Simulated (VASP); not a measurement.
# Zr2O3 (Pn-3m) in VASP: notebook, part 2 of 2

VASP 6.6.1. Earlier steps stand in the parts before.

**3. Single point, PBE**

Input file INCAR:

```
PREC = Accurate
ENCUT = 520
EDIFF = 1E-6
ISMEAR = -1
SIGMA = 0.06122561905347299
LREAL = F
LASPH = T
NELM = 80
ALGO = Normal
ISIF = 2
LWAVE = F
LCHARG = F
GGA = PE
NBANDS = 53
```

Input file KPOINTS:

```
Automatic mesh
0
Gamma
  11 11 11
```

Input file POSCAR:

```
Zr2O3
1.0
    5.1030014553      0.0000000000      0.0000000000
    0.0000000000      5.1030014553      0.0000000000
    0.0000000000      0.0000000000      5.1030014553
Zr O
4 6
Direct
    0.2500000000      0.2500000000      0.2500000000
    0.7500000000      0.7500000000      0.2500000000
    0.7500000000      0.2500000000      0.7500000000
    0.2500000000      0.7500000000      0.7500000000
    0.5000000000      0.0000000000      0.0000000000
    0.0000000000      0.5000000000      0.0000000000
    0.0000000000      0.0000000000      0.5000000000
    0.5000000000      0.5000000000      0.0000000000
    0.5000000000      0.0000000000      0.5000000000
    0.0000000000      0.5000000000      0.5000000000
```

Potentials or basis: VASP PAW PBE potentials, release 64 (Zr_sv, O).

Command:

```
cat potpaw_PBE.64/Zr_sv/POTCAR potpaw_PBE.64/O/POTCAR > POTCAR
mpirun -np 1 vasp_std > vasp.out
```

OUTCAR:

```text
PREC = Accurate
   ENCUT = 520
   EDIFF = 1E-6
   ISMEAR = -1
   LREAL = F
   LASPH = T
   NELM = 80
   ISIF = 2
   GGA = PE

 ion  position               nearest neighbor table
   1  0.250  0.250  0.250-   5 2.21   6 2.21   7 2.21   8 2.21   9 2.21  10 2.21   2 3.61   3 3.61
                             4 3.61   3 3.61   4 3.61   2 3.61   4 3.61   4 3.61   2 3.61   3 3.61
   2  0.750  0.750  0.250-   5 2.21   6 2.21   7 2.21   8 2.21   9 2.21  10 2.21   1 3.61   3 3.61
                             4 3.61   3 3.61   4 3.61   1 3.61   3 3.61   3 3.61   1 3.61   4 3.61
   3  0.750  0.250  0.750-   5 2.21   6 2.21   7 2.21   8 2.21   9 2.21  10 2.21   1 3.61   2 3.61
                             4 3.61   1 3.61   2 3.61   2 3.61   4 3.61   2 3.61   1 3.61   4 3.61
   4  0.250  0.750  0.750-   5 2.21   6 2.21   7 2.21   8 2.21   9 2.21  10 2.21   1 3.61   2 3.61
                             3 3.61   1 3.61   2 3.61   1 3.61   3 3.61   1 3.61   2 3.61   3 3.61
   5  0.500  0.000  0.000-   1 2.21   2 2.21   3 2.21   4 2.21
   6  0.000  0.500  0.000-   1 2.21   2 2.21   3 2.21   4 2.21
   7  0.000  0.000  0.500-   1 2.21   2 2.21   3 2.21   4 2.21
   8  0.500  0.500  0.000-   1 2.21   2 2.21   3 2.21   4 2.21
   9  0.500  0.000  0.500-   1 2.21   2 2.21   3 2.21   4 2.21
  10  0.000  0.500  0.500-   1 2.21   2 2.21   3 2.21   4 2.21

  LATTYP: Found a simple cubic cell.
 ALAT       =     5.1030014553

  Lattice vectors:

 A1 = (   5.1030014553,   0.0000000000,   0.0000000000)
 A2 = (   0.0000000000,   5.1030014553,   0.0000000000)
 A3 = (   0.0000000000,   0.0000000000,   5.1030014553)

Analysis of symmetry for initial positions (statically):
=====================================================================
 Subroutine PRICEL returns:
 Original cell was already a primitive cell.

 Routine SETGRP: Setting up the symmetry group for a
 simple cubic supercell.

 Subroutine GETGRP returns: Found 48 space group operations
 (whereof 24 operations were pure point group operations)
 out of a pool of 48 trial point group operations.

The static configuration has the point symmetry T_d .
[... 159 lines left out ...]
   IVDW    =     0    specifies the selected vdW correction
   LEPSILON=     F    determine dielectric tensor
   LRPA    =     F    only Hartree local field effects (RPA)
 non-spin polarized calculation
  energy-cutoff  :      520.00
  volume of cell :      132.89
 maximum number of plane-waves:      3695
 NGX is ok and might be reduce to    40
   NGX = 19   NGY = 19   NGZ = 19

 number of electron      84.0000043 magnetization

 Free energy of the ion-electron system (eV)
  ---------------------------------------------------
  ext. energy  EPLUGINS =         0.00000000
  ---------------------------------------------------
  free energy    TOTEN  =       -93.55523398 eV

  energy without entropy =      -93.53967875  energy(sigma->0) =      -93.54745636

 E-fermi :   9.2936     XC(G=0): -11.1941

 val. band max:        9.2920422974   @ k =   0.0909   0.0909   0.0909
 cond. band min:       9.3712648734   @ k =   0.1818   0.0000   0.0000
 fundamental gap:      0.0792225760
 Fermi energy:         9.2936419817

 k-point     1 :       0.0000    0.0000    0.0000
  band No.  band energies     occupation
      1     -41.5275      2.00000
      2     -41.4719      2.00000
      3     -41.4719      2.00000
      4     -41.4719      2.00000
      5     -20.1528      2.00000
      6     -20.1528      2.00000
[... 1333 lines left out ...]
     52      11.7790      0.00000
     53      12.5259      0.00000

 [... further k-points ...]

------------------------ aborting loop because EDIFF is reached ----------------------------------------

  FORCE on cell =-STRESS in cart. coord.  units (eV):
  Direction    XX          YY          ZZ          XY          YZ          ZX
  --------------------------------------------------------------------------------------
  -------------------------------------------------------------------------------------
  Total       -2.9297119     -2.9297119     -2.9297119      0.0000000      0.0000000     -0.0000000
  in kB      -35.3230685    -35.3230685    -35.3230685      0.0000000      0.0000000     -0.0000000
  external PRESSURE =     -35.3230685 kB  Pullay stress =       0.0000000 kB

 VOLUME and BASIS-vectors are now :
 -----------------------------------------------------------------------------
  energy-cutoff  :      520.00
  volume of cell :      132.89
      direct lattice vectors                 reciprocal lattice vectors
     5.103001455  0.000000000  0.000000000     0.195963103  0.000000000  0.000000000
     0.000000000  5.103001455  0.000000000     0.000000000  0.195963103  0.000000000
     0.000000000  0.000000000  5.103001455     0.000000000  0.000000000  0.195963103

 POSITION                                       TOTAL-FORCE (eV/Angst)
 -----------------------------------------------------------------------------------
      1.27575      1.27575      1.27575        -0.000000      0.000000     -0.000000
      3.82725      3.82725      1.27575         0.000000      0.000000     -0.000000
      3.82725      1.27575      3.82725        -0.000000      0.000000      0.000000
      1.27575      3.82725      3.82725        -0.000000      0.000000      0.000000
      2.55150      0.00000      0.00000         0.000000     -0.000000      0.000000
      0.00000      2.55150      0.00000         0.000000     -0.000000      0.000000
      0.00000      0.00000      2.55150         0.000000     -0.000000     -0.000000
      2.55150      2.55150      0.00000         0.000000     -0.000000     -0.000000
      2.55150      0.00000      2.55150         0.000000     -0.000000     -0.000000
      0.00000      2.55150      2.55150         0.000000     -0.000000     -0.000000
 -----------------------------------------------------------------------------------
    total drift:                               -0.000000      0.000000     -0.000000

  FREE ENERGIE OF THE ION-ELECTRON SYSTEM (eV)
  ---------------------------------------------------
  free  energy   TOTEN  =       -93.5552339797 eV

  energy  without entropy=      -93.5396787466  energy(sigma->0) =      -93.54745636
```

It took 5.9 min on 1 thread of Intel Xeon Platinum 8488C (Sapphire Rapids), shared host; peak memory 0.42 GiB.

What came out:

- Free energy: -93.5552 eV
- Pressure: -3.5 GPa
- Band gap on the k mesh: zero (bands 42 and 43 overlap by 0.38 eV)

Caveat: the cell stands under tension.

The gap in the log of VASP goes by the Fermi energy; the results here count the filled bands.